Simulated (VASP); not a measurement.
# Os (P-3m1) in VASP: single point with PBEsol

Aim: the single point of Os with PBEsol.

Program: VASP 6.6.1. These are calculated values, not measurements. Logs are shortened: lines on timing, memory, paths and dates and some standing lists are left out, and cuts for length are marked.

## (1) The cell of the first run

The structure is trigonal, space group P-3m1 (No. 164). Conventional cell: a = 2.734 Å, b = 2.734 Å, c = 4.320 Å, α = 90.00°, β = 90.00°, γ = 120.00°. Within 3.3 Å of Os (site symmetry 3m) lie 12 Os at 2.52 to 2.84 Å.

## (2) Single point, PBEsol (atom 1 (Os) moved by (+0.000, -0.200) A along x and z)

Contents of INCAR:

```
PREC = Accurate ; ENCUT = 520
EDIFF = 1E-6 ; ISMEAR = 0
SIGMA = 0.15 ; LREAL = False
LASPH = True ; NELM = 60
ALGO = Fast ; ISIF = 2
LWAVE = False ; LCHARG = False
GGA = PS ; NBANDS = 15
```

Contents of KPOINTS:

```
Automatic mesh
0
Gamma
  18 18 12
```

Contents of POSCAR:

```
Os
1.0
    2.7340999755      0.0000000000      0.0000000000
   -1.3670499878      2.3678000353      0.0000000000
    0.0000000000      0.0000000000      4.3197000000
Os
2
Direct
    0.3333333333      0.6666666667      0.2037004885
    0.6666666667      0.3333333333      0.7500000000
```

Potentials or basis: VASP PAW PBE potentials, release 64 (Os).

Started as:

```sh
cat potpaw_PBE.64/Os/POTCAR > POTCAR
mpirun -np 1 vasp_std > vasp.out
```

OUTCAR:

```text
PREC = Accurate
   ENCUT = 520
   EDIFF = 1E-6
   ISMEAR = 0
   LREAL = False
   LASPH = True
   NELM = 60
   ISIF = 2
   GGA = PS

 ion  position               nearest neighbor table
   1  0.333  0.667  0.204-   2 2.52   2 2.52   2 2.52   2 2.84   2 2.84   2 2.84
   2  0.667  0.333  0.750-   1 2.52   1 2.52   1 2.52   1 2.84   1 2.84   1 2.84

  LATTYP: Found a hexagonal cell.
 ALAT       =     2.7340999755
 C/A-ratio  =     1.5799349105

  Lattice vectors:

 A1 = (   2.7340999755,   0.0000000000,   0.0000000000)
 A2 = (  -1.3670499878,   2.3678000353,   0.0000000000)
 A3 = (   0.0000000000,   0.0000000000,   4.3197000000)

Analysis of symmetry for initial positions (statically):
=====================================================================
 Subroutine PRICEL returns:
 Original cell was already a primitive cell.

 Routine SETGRP: Setting up the symmetry group for a
 hexagonal supercell.

 Subroutine GETGRP returns: Found 12 space group operations
 (whereof  6 operations were pure point group operations)
 out of a pool of 24 trial point group operations.

The static configuration has the point symmetry C_3v.
 The point group associated with its full space group is D_3d.

Analysis of symmetry for dynamics (positions and initial velocities):
=====================================================================
 Subroutine PRICEL returns:
 Original cell was already a primitive cell.

 Routine SETGRP: Setting up the symmetry group for a
 hexagonal supercell.

 Subroutine GETGRP returns: Found 12 space group operations
 (whereof  6 operations were pure point group operations)
 out of a pool of 24 trial point group operations.

The dynamic configuration has the point symmetry C_3v.
 The point group associated with its full space group is D_3d.

 Subroutine INISYM returns: Found 12 space group operations
 (whereof  6 operations are pure point group operations),
 and found     1 'primitive' translations

----------------------------------------------------------------------------------------

                                     Primitive cell

  volume of cell :      27.9649

  direct lattice vectors                    reciprocal lattice vectors
     2.734099975  0.000000000  0.000000000     0.365751073  0.211166481  0.000000000
    -1.367049988  2.367800035  0.000000000     0.000000000  0.422332961  0.000000000
[... 89 lines left out ...]
   IBRION =     -1    ionic relax: 0-MD 1-quasi-New 2-CG
   NFREE  =      0    steps in history (QN), initial steepest desc. (CG)
   ISIF   =      2    stress and relaxation
   ISYM   =      2    0-nonsym 1-usesym 2-fastsym
   POTIM  = 0.5000    time-step for ionic-motion
   TEBEG  =    0.0;   TEEND  =   0.0 temperature during run
   PSTRESS=    0.0 pullay stress
   NELECT =      16.0000    total number of electrons
   NUPDOWN=      -1.0000    fix difference up-down
   EMIN   =  10.00;   EMAX   =-10.00  energy-range for DOS
   EFERMI =   0.00;   METHOD = LEGACY
   ISMEAR =     0;   SIGMA  =   0.15  broadening in eV -4-tet -1-fermi 0-gaus
   EFERMI_NEDOS =   21; number of points for ismear=-14 and -15
   IALGO  =     68    algorithm
   IMIX   =      4    mixing-type and parameters
     AMIX     =   0.40;   BMIX     =  1.00
     AMIX_MAG =   1.60;   BMIX_MAG =  1.00
  volume/ion in A,a.u.               =      13.98        94.36
  Fermi-wavevector in a.u.,A,eV,Ry     =   1.359076  2.568282 25.131162  1.847088
  Thomas-Fermi vector in A             =   2.485855
   LORBIT       =      0    0 simple, 1 ext, 2 COOP (PROOUT), +10 PAW based schemes
   GGA     = PS    functional components
   LHFCALC =     F    Hartree Fock is set to
   AEXX    =    0.0000 exact exchange contribution
   IVDW    =     0    specifies the selected vdW correction
   LEPSILON=     F    determine dielectric tensor
   LRPA    =     F    only Hartree local field effects (RPA)
 non-spin polarized calculation
 RMM-DIIS sequential band-by-band and
 Gauss-broadening in eV      SIGMA  =   0.15
  energy-cutoff  :      520.00
  volume of cell :       27.96
 maximum number of plane-waves:       770
   NGX = 11   NGY = 11   NGZ = 17

 number of electron      15.9999998 magnetization

 Free energy of the ion-electron system (eV)
  ---------------------------------------------------
  ext. energy  EPLUGINS =         0.00000000
  ---------------------------------------------------
  free energy    TOTEN  =       -24.13633704 eV

  energy without entropy =      -24.11876977  energy(sigma->0) =      -24.12755340

 E-fermi :   9.3978     XC(G=0): -14.1272

 val. band max:        9.3965882207   @ k =   0.1667   0.1111   0.0000
 cond. band min:       9.3978834232   @ k =   0.1667   0.1111   0.0833
 fundamental gap:      0.0012952025
 Fermi energy:         9.3977643161

 k-point     1 :       0.0000    0.0000    0.0000
  band No.  band energies     occupation
      1      -1.6751      2.00000
      2       1.3502      2.00000
      3       6.0411      2.00000
      4       6.0411      2.00000
      5       6.5162      2.00000
      6       6.5353      2.00000
      7       6.5353      2.00000
      8       8.1822      2.00000
      9       8.1822      2.00000
     10       9.6650      0.01175
     11      11.2135      0.00000
     12      11.2135      0.00000
     13      17.6661      0.00000
     14      23.2541      0.00000
[... 401 lines left out ...]
      2       2.5106      2.00000
      3       2.9259      2.00000
      4       5.4267      2.00000
      5       5.9241      2.00000
      6       6.7414      2.00000
      7       7.4990      2.00000
      8      10.9571      0.00000
      9      11.2507      0.00000
     10      11.9723      0.00000
     11      13.2298      0.00000
     12      16.2285      0.00000
     13      18.5169      0.00000
     14      19.6704      0.00000
     15      21.8260      0.00000

 [... further k-points ...]
[... 5 lines left out ...]
  --------------------------------------------------------------------------------------
  -------------------------------------------------------------------------------------
  Total        0.5831198      0.5831198      2.9239832     -0.0000000      0.0000000      0.0000000
  in kB       33.4083754     33.4083754    167.5222342     -0.0000000      0.0000000      0.0000000
  external PRESSURE =      78.1129950 kB  Pullay stress =       0.0000000 kB

 VOLUME and BASIS-vectors are now :
 -----------------------------------------------------------------------------
  energy-cutoff  :      520.00
  volume of cell :       27.96
      direct lattice vectors                 reciprocal lattice vectors
     2.734099975  0.000000000  0.000000000     0.365751073  0.211166481  0.000000000
    -1.367049988  2.367800035  0.000000000     0.000000000  0.422332961  0.000000000
     0.000000000  0.000000000  4.319700000     0.000000000  0.000000000  0.231497558

 POSITION                                       TOTAL-FORCE (eV/Angst)
 -----------------------------------------------------------------------------------
     -0.00000      1.57853      0.87993        -0.000000     -0.000000      3.703758
      1.36705      0.78927      3.23977         0.000000      0.000000     -3.703758
 -----------------------------------------------------------------------------------
    total drift:                               -0.000000      0.000000     -0.000000

  FREE ENERGIE OF THE ION-ELECTRON SYSTEM (eV)
  ---------------------------------------------------
  free  energy   TOTEN  =       -24.1363370413 eV

  energy  without entropy=      -24.1187697677  energy(sigma->0) =      -24.12755340
```

OSZICAR:

```text
N       E                     dE             d eps       ncg     rms          rms(c)
DAV:   1     0.102009350568E+03    0.10201E+03   -0.74558E+03 11820   0.103E+03
DAV:   2    -0.208532722585E+02   -0.12286E+03   -0.10733E+03 11974   0.329E+02
DAV:   3    -0.256023534857E+02   -0.47491E+01   -0.45932E+01 16258   0.571E+01
DAV:   4    -0.256360936284E+02   -0.33740E-01   -0.33700E-01 12772   0.502E+00
DAV:   5    -0.256362735494E+02   -0.17992E-03   -0.17991E-03 16279   0.346E-01    0.252E+01
RMM:   6    -0.244775209203E+02    0.11588E+01   -0.85046E-01 11831   0.682E+00    0.104E+01
RMM:   7    -0.241416245700E+02    0.33590E+00   -0.10232E+00 12055   0.612E+00    0.818E-01
RMM:   8    -0.241394864226E+02    0.21381E-02   -0.58228E-02 12862   0.289E+00    0.165E+00
RMM:   9    -0.241403152215E+02   -0.82880E-03   -0.17657E-02 13233   0.863E-01    0.556E-01
RMM:  10    -0.241363710167E+02    0.39442E-02   -0.11361E-02 12252   0.118E+00    0.265E-01
RMM:  11    -0.241363391539E+02    0.31863E-04   -0.66077E-04 13117   0.244E-01    0.415E-01
RMM:  12    -0.241363402670E+02   -0.11131E-05   -0.43384E-05 13678   0.628E-02    0.224E-01
RMM:  13    -0.241363376401E+02    0.26269E-05   -0.97448E-06 13308   0.267E-02    0.241E-02
RMM:  14    -0.241363370413E+02    0.59880E-06   -0.73048E-06 13095   0.179E-02
   1 F= -.24136337E+02 E0= -.24127553E+02  d E =-.175673E-01
```

Run time: 2.2 min. Hardware: 1 thread of Oxide Virtual Turin-like, shared host; peak memory 0.22 GiB.

What came out:

```yaml
Free_energy: -24.1363 eV
Pressure: 7.8 GPa
Largest_force: 3.704 eV/Å
Band_gap_on_the_k_mesh: zero (bands 8 and 9 overlap by 3.56 eV)
```

Forces on the atoms (eV/Å):
```
Os   0.000  0.000  3.704
Os   0.000  0.000 -3.704
```

Caveat: the cell differs from its parent crystal (atom 1 (Os) moved by (+0.000, -0.200) A along x and z); the stress differs along the axes, from 3 to 17 GPa; the PAW data sets were made with another functional, which shifts forces and pressure a little; spin-orbit coupling is left out, which moves the levels of the heavy elements.
